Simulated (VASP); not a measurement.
# MgO in VASP: further runs, part 2 of 2

VASP 6.6.1. Earlier steps stand in the parts before.

**5. Single point, PBE+D3(BJ)**

This run uses another cell than the first one.

Contents of INCAR:

```
PREC = Accurate
ENCUT = 520
EDIFF = 1E-6
ISMEAR = 0
SIGMA = 0.02
LREAL = False
LASPH = True
NELM = 120
ALGO = Normal
ISIF = 2
LWAVE = False
LCHARG = False
LDIPOL = True
IDIPOL = 3
DIPOL = 0.5 0.5 0.500
GGA = PE
IVDW = 12
NBANDS = 11
GGA_COMPAT = False
NELMDL = -8
```

Contents of KPOINTS:

```
Automatic mesh
0
Gamma
  9 9 1
```

Contents of POSCAR:

```
MgO
1.0
    3.2140000000      0.0000000000      0.0000000000
   -1.6070000000      2.7834056478      0.0000000000
    0.0000000000      0.0000000000     28.0000000000
Mg O
1 1
Direct
    0.3333333333      0.6666666667      0.5000000000
    0.6666666667      0.3333333333      0.5000000000
```

Potentials or basis: VASP PAW PBE potentials, release 64 (Mg, O).

Run with:

```console
> cat potpaw_PBE.64/Mg/POTCAR potpaw_PBE.64/O/POTCAR > POTCAR
> mpirun -np 1 vasp_std > vasp.out
```

OUTCAR:

```text
PREC = Accurate
   ENCUT = 520
   EDIFF = 1E-6
   ISMEAR = 0
   LREAL = False
   LASPH = True
   NELM = 120
   ISIF = 2
   GGA = PE
   IVDW = 12
   NELMDL = -8
 IVDW          = 12

 ion  position               nearest neighbor table
   1  0.333  0.667  0.500-   2 1.86   2 1.86   2 1.86
   2  0.667  0.333  0.500-   1 1.86   1 1.86   1 1.86

  LATTYP: Found a hexagonal cell.
 ALAT       =     3.2140000000
 C/A-ratio  =     8.7118855009

  Lattice vectors:

 A1 = (   3.2140000000,   0.0000000000,   0.0000000000)
 A2 = (  -1.6070000000,   2.7834056478,   0.0000000000)
 A3 = (   0.0000000000,   0.0000000000,  28.0000000000)

Analysis of symmetry for initial positions (statically):
=====================================================================
 Subroutine PRICEL returns:
 Original cell was already a primitive cell.

 Routine SETGRP: Setting up the symmetry group for a
 hexagonal supercell.

 Subroutine GETGRP returns: Found 12 space group operations
 (whereof 12 operations were pure point group operations)
 out of a pool of 24 trial point group operations.

The static configuration has the point symmetry D_3h.

Analysis of symmetry for dynamics (positions and initial velocities):
=====================================================================
 Subroutine PRICEL returns:
 Original cell was already a primitive cell.

 Routine SETGRP: Setting up the symmetry group for a
 hexagonal supercell.

 Subroutine GETGRP returns: Found 12 space group operations
 (whereof 12 operations were pure point group operations)
 out of a pool of 24 trial point group operations.

The dynamic configuration has the point symmetry D_3h.

 Subroutine INISYM returns: Found 12 space group operations
 (whereof 12 operations are pure point group operations),
 and found     1 'primitive' translations

----------------------------------------------------------------------------------------

                                     Primitive cell

  volume of cell :     250.4842

  direct lattice vectors                    reciprocal lattice vectors
[... 111 lines left out ...]
   NGX = 11   NGY = 11   NGZ =105

 number of electron       7.9999999 magnetization

 dipolmoment           0.000000      0.000000     -0.000000 electrons x Angstroem

 Free energy of the ion-electron system (eV)
  ---------------------------------------------------
  ext. energy  EPLUGINS =         0.00000000
  ---------------------------------------------------
  free energy    TOTEN  =       -10.92530651 eV

  energy without entropy =      -10.92530651  energy(sigma->0) =      -10.92530651

 E-fermi :  -4.8693     XC(G=0):  -1.3747

 val. band max:       -4.9955367873   @ k =   0.3333   0.3333   0.0000
 cond. band min:      -1.4279326771   @ k =   0.0000   0.0000   0.0000
 fundamental gap:      3.5676041102
 Fermi energy:        -4.8693207939

 k-point     1 :       0.0000    0.0000    0.0000
  band No.  band energies     occupation
      1     -20.4242      2.00000
      2      -6.0291      2.00000
      3      -5.2597      2.00000
      4      -5.2597      2.00000
      5      -1.4279      0.00000
      6       0.1091      0.00000
      7       0.6008      0.00000
      8       0.9449      0.00000
      9       1.0145      0.00000
     10       1.8367      0.00000
     11       1.9215      0.00000
[... 141 lines left out ...]
 k-point    12 :       0.3333    0.3333    0.0000
  band No.  band energies     occupation
      1     -19.8819      2.00000
      2      -6.6985      2.00000
      3      -6.5491      2.00000
      4      -4.9955      2.00000
      5       4.0478      0.00000
      6       4.4901      0.00000
      7       4.5651      0.00000
      8       4.7296      0.00000
      9       5.7995      0.00000
     10       6.4529      0.00000
     11       7.0134      0.00000

------------------------ aborting loop because EDIFF is reached ----------------------------------------

 vacuum level on the upper side and lower side of the slab       (xc-potential included)        -0.010        -0.010

 Edisp (eV)   -0.16882

 E8    (eV) :    -0.0702

  FORCE on cell =-STRESS in cart. coord.  units (eV):
  Direction    XX          YY          ZZ          XY          YZ          ZX
  --------------------------------------------------------------------------------------
  -------------------------------------------------------------------------------------
  Total       1.98684     1.98684    -0.02288     0.00000     0.00000     0.00000
  in kB      12.70849    12.70849    -0.14634     0.00000     0.00000     0.00000
  external pressure =        8.42 kB  Pullay stress =        0.00 kB

 VOLUME and BASIS-vectors are now :
 -----------------------------------------------------------------------------
  energy-cutoff  :      520.00
  volume of cell :      250.48
      direct lattice vectors                 reciprocal lattice vectors
     3.214000000  0.000000000  0.000000000     0.311138768  0.179636051  0.000000000
    -1.607000000  2.783405648  0.000000000     0.000000000  0.359272103  0.000000000
     0.000000000  0.000000000 28.000000000     0.000000000  0.000000000  0.035714286

 POSITION                                       TOTAL-FORCE (eV/Angst)
 -----------------------------------------------------------------------------------
     -0.00000      1.85560     14.00000         0.000000      0.000000      0.000000
      1.60700      0.92780     14.00000         0.000000      0.000000      0.000000
 -----------------------------------------------------------------------------------
    total drift:                               -0.000000      0.000000      0.000000

  FREE ENERGIE OF THE ION-ELECTRON SYSTEM (eV)
  ---------------------------------------------------
  free  energy   TOTEN  =       -11.0941284028 eV

  energy  without entropy=      -11.0941284028  energy(sigma->0) =      -11.09412840

 vacuum level on the upper side and lower side of the slab         0.596         0.596
```

stdout:

```text
POSCAR found type information on POSCAR MgO
 POSCAR found :  2 types and       2 ions
 scaLAPACK will be used
 LDA part: xc-table for (Slater+PW92), standard interpolation
 POSCAR, INCAR and KPOINTS ok, starting setup
 FFT: planning ... GRIDC
 FFT: planning ... GRID_SOFT
 FFT: planning ... GRID
 WAVECAR not read
 entering main loop
```

It took 27 s on 1 thread of Intel Xeon 8481C, shared host; peak memory 0.34 GiB.

What came out:

- Free energy: -11.0941 eV
- Band gap on the k mesh: 3.57 eV (least direct gap 3.83 eV)
- Dispersion energy per atom: -0.084 eV

**6. Overview**

| cell | gap on the mesh (eV) |
| --- | --- |
| a = 3.299, b = 3.299, c = 28.000 Å, angles 90.0, 90.0, 120.0°, 2 atoms | 3.37 |
| a = 3.384, b = 3.384, c = 28.000 Å, angles 90.0, 90.0, 120.0°, 2 atoms | 3.17 |
| a = 3.257, b = 3.257, c = 28.000 Å, angles 90.0, 90.0, 120.0°, 2 atoms | 3.47 |
| a = 3.214, b = 3.214, c = 28.000 Å, angles 90.0, 90.0, 120.0°, 2 atoms | 3.57 |

Alike in all rows: task single point; level PBE+D3(BJ); potentials or basis VASP PAW PBE potentials, release 64 (Mg, O); no spin polarisation; k mesh 9 × 9 × 1; cutoff (eV) 520; smearing gaussian 0.02 eV.

Total energies depend on the potentials used, so only differences within one code and one set of settings carry meaning.
